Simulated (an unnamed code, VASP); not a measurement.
# Two plane-wave programs on W2Se

```
W Se
1.0
     3.68497    0.00000    0.00000
     0.00000    3.68497    0.00000
     0.00000    0.00000    4.84424
W Se
2 1
Direct
  0.50000 0.50000 0.00000
  0.00000 0.00000 0.00000
  0.50000 0.50000 0.50000
```

Alike in both runs: functional PBE; k mesh 4 × 4 × 5; occupations gaussian, width 0.2 eV; no spin polarisation.

The unnamed code relaxed the structure, and its values are those at the end. VASP's run is a single point on that final structure, the one shown.

```csv
,VASP,unnamed code
version,VASP 6.6.1,unnamed code
potentials or method,"VASP PAW PBE potentials, release 64 (W_sv, Se)","scalar-relativistic, plane waves, PAW"
plane-wave cutoff (eV),500,420
valence electrons in the cell,34,44
```

```tsv
	VASP	unnamed code	unnamed code less VASP
gap on the k mesh at the Fermi level (eV)	none	none	-
pressure (GPa)	0.4	0.0	-0.32
```

A gap of «none» marks a metal or a gap that the smearing closes. With one functional, cell and mesh, what is left measures potentials, basis and numerics. VASP's potentials hold 34 valence electrons a cell and the unnamed code's 44, so a difference there can come from the potentials and not from the codes.

The k mesh is coarse, so the values compare programs but aren't converged. Neither program's run includes spin-orbit coupling.

Time and hardware:

|  | unnamed code | VASP |
| --- | --- | --- |
| wall time | 43 s | not given |
| run on | 1 thread | 1 core |
| processor | Intel Xeon at 2.7 GHz | Intel Xeon 8259CL |
| launch command | `dft run input.yaml --threads 1 --pin off --max-ram 2560MiB --backend cpu --events-out ev --progress --plain --runs-dir out` | `mpirun -np 1 vasp_std > vasp.out` |

Each run was timed once on a host shared with other jobs, which can slow it. The unnamed code's time covers its whole relaxation, of 13 steps. The unnamed code was a development build. These times show the scale of the cost.
